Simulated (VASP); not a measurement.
Wanted: the native input for a VASP 6.6.1 run.

| Quantity | Value |
| --- | --- |
| Task | relaxation of the atoms |
| Functional | PBE |
| Potentials or basis | VASP PAW PBE potentials, release 64 (Mg, H) |
| Cutoff | 520 eV |
| k mesh | 4 × 5 × 1 |
| Occupations | gaussian, width 0.1 eV |
| Spin | no spin polarisation |
| Dipole correction | yes |
| Atoms held fixed (from 0) | [0, 1, 2, 3, 4, 5, 6, 7] |
| Further INCAR settings | ALGO = Normal; EDIFF = 1e-06; IBRION = 2; EDIFFG = -0.025; NSW = 36 |
| Atoms held along some axes (from 0) | atom 8 along a and b |

The structure of Mg8H lies in POSCAR:

```
Mg8H
1.0
    6.4201385733      0.0000000000      0.0000000000
    0.0000000000      5.1379129567      0.0000000000
    0.0000000000      0.0000000000     19.1644777330
Mg H
8 1
Selective dynamics
Direct
    0.0000000000      0.7500000000      0.2087194890  F F F
    0.5000000000      0.7500000000      0.2087194890  F F F
    0.2500000000      0.2500000000      0.2570728643  F F F
    0.7500000000      0.2500000000      0.2570728643  F F F
    0.2500000000      0.7500000000      0.3587181927  F F F
    0.7500000000      0.7500000000      0.3587181927  F F F
    0.0000000000      0.2500000000      0.3999314690  F F F
    0.5000000000      0.2500000000      0.3999314690  F F F
    0.1875000000      0.5000000000      0.4194308471  F F T
```

The input as run:

INCAR

```
SYSTEM = Mg8H
ALGO = Normal ; DIPOL = 0.5 0.5 0.319
EDIFF = 1E-6 ; EDIFFG = -0.025
ENCUT = 520 ; GGA = PE
IBRION = 2 ; IDIPOL = 3
ISIF = 2 ; ISMEAR = 0
LASPH = .TRUE. ; LCHARG = .FALSE.
LDIPOL = .TRUE. ; LREAL = .FALSE.
LWAVE = .FALSE. ; NELM = 60
NSW = 36 ; PREC = Accurate
SIGMA = 0.1
```

KPOINTS

```
k-points
0
G
  4 5 1
  0 0 0
```

Potentials or basis: VASP PAW PBE potentials, release 64 (Mg, H).

Run with:

```console
$ cat potpaw_PBE.64/Mg/POTCAR potpaw_PBE.64/H/POTCAR > POTCAR
$ mpirun -np 1 vasp_std > vasp.out
```

It gave:

```yaml
Energy_gained_by_relaxing: 10.6 meV/atom
Ionic_steps: 5
Band_gap_on_the_k_mesh: zero (an odd number of electrons rules out a gap without spin polarisation)
```

It took 9.2 min on 1 thread of Oxide Virtual Turin-like Processor (shared host), peak memory 0.64 GiB.
